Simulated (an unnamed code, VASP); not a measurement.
## CeO2: VASP beside the unnamed code

```
CELL_PARAMETERS angstrom
3.58212 0.00000 0.00000
-1.79106 3.10221 0.00000
0.00000 0.00000 5.14651
ATOMIC_POSITIONS crystal
Ce 0.00000 0.00000 0.00000
O 0.33333 0.66667 0.17316
O 0.66667 0.33333 0.82684
```

Alike in both runs: functional PBEsol; k mesh 12 × 12 × 8; occupations gaussian, width 0.05 eV; no spin polarisation.

The unnamed code relaxed the structure, and its values are those at the end. VASP's run is a single point on that final structure, the one shown.

```csv
,VASP,unnamed code
version,VASP 6.6.1,unnamed code
potentials or method,"VASP PAW PBE potentials, release 64 (Ce, O)","scalar-relativistic, plane waves, PAW"
plane-wave cutoff (eV),520,420
valence electrons in the cell,24,24
```

VASP gave:

- gap on the k mesh at the Fermi level (eV): 2.43
- least direct gap on the mesh (eV): 2.60
- pressure (GPa): 0.0
- rms of the force components (eV/Å): 0.005

**Question.** Which values does the unnamed code return?

**Answer.** gap on the k mesh at the Fermi level (eV): 2.45; least direct gap on the mesh (eV): 2.62; pressure (GPa): 0.0; rms of the force components (eV/Å): 0.000.

VASP's potentials were made for PBE, not for PBEsol. With one functional, cell and mesh, what is left measures potentials, basis and numerics.

Neither program's run includes spin-orbit coupling.

Run times:

|  | VASP | unnamed code |
| --- | --- | --- |
| wall time | not given | 52 s |
| run on | 1 core | 4 threads |
| processor | Intel Xeon Platinum 8488C (Sapphire Rapids) | Arm Neoverse V1 |
| launch command | `mpirun -np 1 vasp_std > vasp.out` | `dft run input.yaml --threads 4 --pin off --max-ram 8192MiB --backend cpu --events-out ev --progress --plain --runs-dir out` |

Each run was timed once on a host shared with other jobs, which can slow it. The unnamed code's time covers its whole relaxation, of 23 steps. The unnamed code was a development build.
